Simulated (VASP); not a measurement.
# Rb (P6/mmm) in VASP: a series of runs

Runs on Rb. Level: BLYP. Tasks: relaxation of cell and atoms, single point.

All numbers are computed with VASP 6.6.1; they aren't measurements. Logs are shortened: lines on timing, memory, paths and dates and some standing lists are left out, and cuts for length are marked.

## Step 1: The cell of the first run

It takes space group P6/mmm (No. 191, hexagonal). The conventional cell has a = 7.896 Å, b = 7.896 Å, c = 4.840 Å, α = 90.00°, β = 90.00°, γ = 120.00°.

This isn't the form of Rb at room conditions, which is bcc.

## Step 2: Relaxation of cell and atoms, BLYP

File INCAR:

```
SYSTEM = Rb
PREC = Accurate ; ENCUT = 600
EDIFF = 1E-6 ; ISMEAR = -1
SIGMA = 0.1 ; LREAL = .False.
LASPH = .True. ; NELM = 100
ALGO = Normal ; ISIF = 3
LWAVE = .False. ; LCHARG = .False.
GGA = B5 ; ALDAX = 1.0
AGGAX = 1.0 ; AGGAC = 1.0
ALDAC = 0.0 ; IBRION = 2
NSW = 80 ; EDIFFG = -0.01
```

File KPOINTS:

```
Automatic mesh
0
Gamma
  5 5 7
  0 0 0
```

File POSCAR:

```
Rb
1.0
    7.8956864786      0.0000000000      0.0000000000
   -3.9478432393      6.8378650708      0.0000000000
    0.0000000000      0.0000000000      4.8400558114
Rb
3
Direct
    0.0000000000      0.0000000000      0.0000000000
    0.3333333333      0.6666666667      0.5000000000
    0.6666666667      0.3333333333      0.5000000000
```

Potentials or basis: VASP PAW PBE potentials, release 64 (Rb_sv).

The run is started by

```console
$ cat potpaw_PBE.64/Rb_sv/POTCAR > POTCAR
$ mpirun -np 1 vasp_std > vasp.out
```

OUTCAR:

```text
SYSTEM = Rb
   PREC = Accurate
   ENCUT = 600
   EDIFF = 1E-6
   ISMEAR = -1
   LREAL = .False.
   LASPH = .True.
   NELM = 100
   ISIF = 3
   GGA = B5
   IBRION = 2
   NSW = 80
   EDIFFG = -0.01

 ion  position               nearest neighbor table
   1  0.000  0.000  0.000-   2 5.16   3 5.16   2 5.16   3 5.16   3 5.16   3 5.16   2 5.16   2 5.16
                             3 5.16   3 5.16   2 5.16   2 5.16
   2  0.333  0.667  0.500-   3 4.56   3 4.56   3 4.56   1 5.16   1 5.16   1 5.16   1 5.16   1 5.16
                             1 5.16
   3  0.667  0.333  0.500-   2 4.56   2 4.56   2 4.56   1 5.16   1 5.16   1 5.16   1 5.16   1 5.16
                             1 5.16

  LATTYP: Found a hexagonal cell.
 ALAT       =     7.8956864786
 C/A-ratio  =     0.6130000000

  Lattice vectors:

 A1 = (   7.8956864786,   0.0000000000,   0.0000000000)
 A2 = (  -3.9478432393,   6.8378650708,   0.0000000000)
 A3 = (   0.0000000000,   0.0000000000,   4.8400558114)

Analysis of symmetry for initial positions (statically):
=====================================================================
 Subroutine PRICEL returns:
 Original cell was already a primitive cell.

 Routine SETGRP: Setting up the symmetry group for a
 hexagonal supercell.

 Subroutine GETGRP returns: Found 24 space group operations
 (whereof 24 operations were pure point group operations)
 out of a pool of 24 trial point group operations.

The static configuration has the point symmetry D_6h.

Analysis of symmetry for dynamics (positions and initial velocities):
=====================================================================
 Subroutine PRICEL returns:
 Original cell was already a primitive cell.

 Routine SETGRP: Setting up the symmetry group for a
 hexagonal supercell.

 Subroutine GETGRP returns: Found 24 space group operations
 (whereof 24 operations were pure point group operations)
 out of a pool of 24 trial point group operations.

The dynamic configuration has the point symmetry D_6h.

 Subroutine INISYM returns: Found 24 space group operations
 (whereof 24 operations are pure point group operations),
 and found     1 'primitive' translations

----------------------------------------------------------------------------------------

                                     Primitive cell

  volume of cell :     261.3129

  direct lattice vectors                    reciprocal lattice vectors
[... 73 lines left out ...]
   NGXF,Y,Z  is equivalent  to a cutoff of  26.95, 26.95, 27.48 a.u.
 SYSTEM =  Rb
   PREC   = accura    normal or accurate (medium, high low for compatibility)
   ISTART =      0    job   : 0-new  1-cont  2-samecut
   ICHARG =      2    charge: 1-file 2-atom 10-const
   ISPIN  =      1    spin polarized calculation?
   LNONCOLLINEAR =      F non collinear calculations
   LSORBIT =      F    spin-orbit coupling
   LASPH  =      T    aspherical Exc in radial PAW
   ENCUT  =  600.0 eV  44.10 Ry    6.64 a.u.  15.77 15.77  9.67*2*pi/ulx,y,z
   NELM   =    100;   NELMIN=  2; NELMDL= -5     # of ELM steps
   EDIFF  = 0.1E-05   stopping-criterion for ELM
   LREAL  =      F    real-space projection
   EDIFFG = -.1E-01   stopping-criterion for IOM
   NSW    =     80    number of steps for IOM
   IBRION =      2    ionic relax: 0-MD 1-quasi-New 2-CG
   NFREE  =      1    steps in history (QN), initial steepest desc. (CG)
   ISIF   =      3    stress and relaxation
   ISYM   =      2    0-nonsym 1-usesym 2-fastsym
   POTIM  = 0.5000    time-step for ionic-motion
   TEBEG  =    0.0;   TEEND  =   0.0 temperature during run
   PSTRESS=    0.0 pullay stress
   NELECT =      27.0000    total number of electrons
   NUPDOWN=      -1.0000    fix difference up-down
   EMIN   =  10.00;   EMAX   =-10.00  energy-range for DOS
   EFERMI =   0.00;   METHOD = LEGACY
   ISMEAR =    -1;   SIGMA  =   0.10  broadening in eV -4-tet -1-fermi 0-gaus
   EFERMI_NEDOS =   21; number of points for ismear=-14 and -15
   IALGO  =     38    algorithm
   IMIX   =      4    mixing-type and parameters
     AMIX     =   0.40;   BMIX     =  1.00
     AMIX_MAG =   1.60;   BMIX_MAG =  1.00
  volume/ion in A,a.u.               =      87.10       587.81
  Fermi-wavevector in a.u.,A,eV,Ry     =   0.768203  1.451693  8.029279  0.590135
  Thomas-Fermi vector in A             =   1.868925
   LORBIT       =      0    0 simple, 1 ext, 2 COOP (PROOUT), +10 PAW based schemes
   GGA     = B5    functional components
   LHFCALC =     F    Hartree Fock is set to
   AEXX    =    0.0000 exact exchange contribution
   IVDW    =     0    specifies the selected vdW correction
   LEPSILON=     F    determine dielectric tensor
   LRPA    =     F    only Hartree local field effects (RPA)
 conjugate gradient relaxation of ions
 non-spin polarized calculation
  energy-cutoff  :      600.00
  volume of cell :      261.31
 maximum number of plane-waves:      8773
 NGX is ok and might be reduce to    64

--------------------------------------- Ionic step        1  -------------------------------------------

 number of electron      27.0000000 magnetization

 Free energy of the ion-electron system (eV)
  ---------------------------------------------------
  ext. energy  EPLUGINS =         0.00000000
  ---------------------------------------------------
  free energy    TOTEN  =        -1.81634670 eV

  energy without entropy =       -1.73344494  energy(sigma->0) =       -1.77489582

------------------------ aborting loop because EDIFF is reached ----------------------------------------

  FORCE on cell =-STRESS in cart. coord.  units (eV):
  Direction    XX          YY          ZZ          XY          YZ          ZX
  --------------------------------------------------------------------------------------
  -------------------------------------------------------------------------------------
  Total        0.5419674      0.5419674      0.3308495      0.0000000      0.0000000      0.0000000
  in kB        3.3229432      3.3229432      2.0285247      0.0000000      0.0000000      0.0000000
  external PRESSURE =       2.8914704 kB  Pullay stress =       0.0000000 kB
[... 283 lines left out ...]
--------------------------------------- Ionic step        9  -------------------------------------------

 number of electron      27.0000000 magnetization

 Free energy of the ion-electron system (eV)
  ---------------------------------------------------
  ext. energy  EPLUGINS =         0.00000000
  ---------------------------------------------------
  free energy    TOTEN  =        -1.84191559 eV

  energy without entropy =       -1.75608218  energy(sigma->0) =       -1.79899888

 E-fermi :   0.3017     XC(G=0):  -4.9194

 val. band max:        0.2773399484   @ k =   0.2000   0.2000   0.1429
 cond. band min:       0.4983118880   @ k =   0.4000   0.2000   0.4286
 fundamental gap:      0.2209719396
 Fermi energy:         0.3016681899

 k-point     1 :       0.0000    0.0000    0.0000
  band No.  band energies     occupation
      1     -28.7494      2.00000
      2     -28.7447      2.00000
      3     -28.7170      2.00000
      4     -12.9173      2.00000
      5     -12.9173      2.00000
      6     -12.8741      2.00000
[... 419 lines left out ...]
  FREE ENERGIE OF THE ION-ELECTRON SYSTEM (eV)
  ---------------------------------------------------
  free  energy   TOTEN  =        -1.8419155904 eV

  energy  without entropy=       -1.7560821770  energy(sigma->0) =       -1.79899888

 reached required accuracy - stopping structural energy minimisation
```

Wall time 8.6 min (1 thread of AMD EPYC 9R45 (Zen 5), shared host); peak memory 0.45 GiB.

Results:

* Free energy: -1.8419 eV
* Relaxed volume: 96.62 Å³/atom
* Relaxed cell: a = 8.219 Å, b = 8.219 Å, c = 4.955 Å, α = 90.00°, β = 90.00°, γ = 120.00°
* Space group after relaxing (to 0.1 Å): P6/mmm (No. 191)
* Energy gained by relaxing: 8.5 meV/atom
* Ionic steps: 9
* Pressure after relaxing: 0.0 GPa
* Band gap on the k mesh: zero (an odd number of electrons rules out a gap without spin polarisation)

The path:
```csv
step,energy change (eV),largest force (eV/Å),pressure (GPa),volume (Å³)
1,0.0000,0.0000,0.29,261.31
2,-0.0099,0.0000,0.21,267.30
3,-0.0218,0.0000,0.10,278.79
4,-0.0223,0.0000,-0.09,302.73
5,-0.0255,0.0000,0.00,291.18
6,-0.0255,0.0000,0.00,290.56
7,-0.0254,0.0000,0.01,288.39
8,-0.0255,0.0000,0.00,289.95
9,-0.0256,0.0000,0.01,289.86
```

Final structure:
```yaml
crystal:
  lattice:
    - [8.21894, 0.00000, 0.00000]
    - [-4.10947, 7.11781, 0.00000]
    - [0.00000, 0.00000, 4.95485]
  atoms:
    - { symbol: Rb, position: [0.00000, 0.00000, 0.00000] }
    - { symbol: Rb, position: [0.33333, 0.66667, 0.50000] }
    - { symbol: Rb, position: [0.66667, 0.33333, 0.50000] }
```

Levels at points of the mesh, in eV from the Fermi level:
```
           k point  band 11  band 12  band 13  band 14  band 15  band 16
(0.00, 0.00, 0.00)   -13.14   -13.12    -1.89     1.03     1.13     1.13
```

Caveat: the PAW data sets were made with another functional, which shifts forces and pressure a little.

## Step 3: Single point, BLYP (84.78 Å³/atom)

This run uses another cell than the first one, of 84.78 Å³/atom.

File INCAR:

```
SYSTEM = Rb
  PREC = Accurate
  ENCUT = 520
  EDIFF = 1E-6
  ISMEAR = -1
  SIGMA = 0.1
  LREAL = .False.
  LASPH = .True.
  NELM = 80
  ALGO = Normal
  ISIF = 2
  LWAVE = .False.
  LCHARG = .False.
  GGA = B5
  ALDAX = 1.0
  AGGAX = 1.0
  AGGAC = 1.0
  ALDAC = 0.0
  NBANDS = 20
```

File KPOINTS:

```
Automatic mesh
0
Gamma
  6 6 9
  0 0 0
```

File POSCAR:

```
Rb
1.0
    7.8770110879      0.0000000000      0.0000000000
   -3.9385055440      6.8216917080      0.0000000000
    0.0000000000      0.0000000000      4.7333108882
Rb
3
Direct
    1.0000000000      0.0000000000      1.0000000000
    0.3333333333      0.6666666667      0.5000000000
    0.6666666667      0.3333333333      0.5000000000
```

Potentials or basis: VASP PAW PBE potentials, release 64 (Rb_sv).

The run is started by

```console
$ cat potpaw_PBE.64/Rb_sv/POTCAR > POTCAR
$ mpirun -np 1 vasp_std > vasp.out
```

Run time: 1.7 min. Hardware: 1 thread of Intel Xeon Platinum 8488C (Sapphire Rapids), shared host; peak memory 0.4 GiB.

Results (log left out):

```yaml
Free_energy: -1.7996 eV
Pressure: 0.4 GPa
Band_gap_on_the_k_mesh: zero (an odd number of electrons rules out a gap without spin polarisation)
```

Levels at points of the mesh, in eV from the Fermi level:
```tsv
k point	band 9	band 10	band 11	band 12	band 13	band 14	band 15	band 16	band 17	band 18
(0.00, 0.00, 0.00)	-13.11	-13.08	-13.08	-13.05	-2.07	1.05	1.14	1.14	1.17	1.17
(0.50, 0.00, 0.00)	-13.12	-13.10	-13.09	-13.05	-1.09	-1.09	0.14	0.91	2.20	2.35
```

Caveat: the PAW data sets were made with another functional, which shifts forces and pressure a little.

(Part 1 of 2 ends here.)

The gap in the log of VASP goes by the Fermi energy; the results here count the filled bands.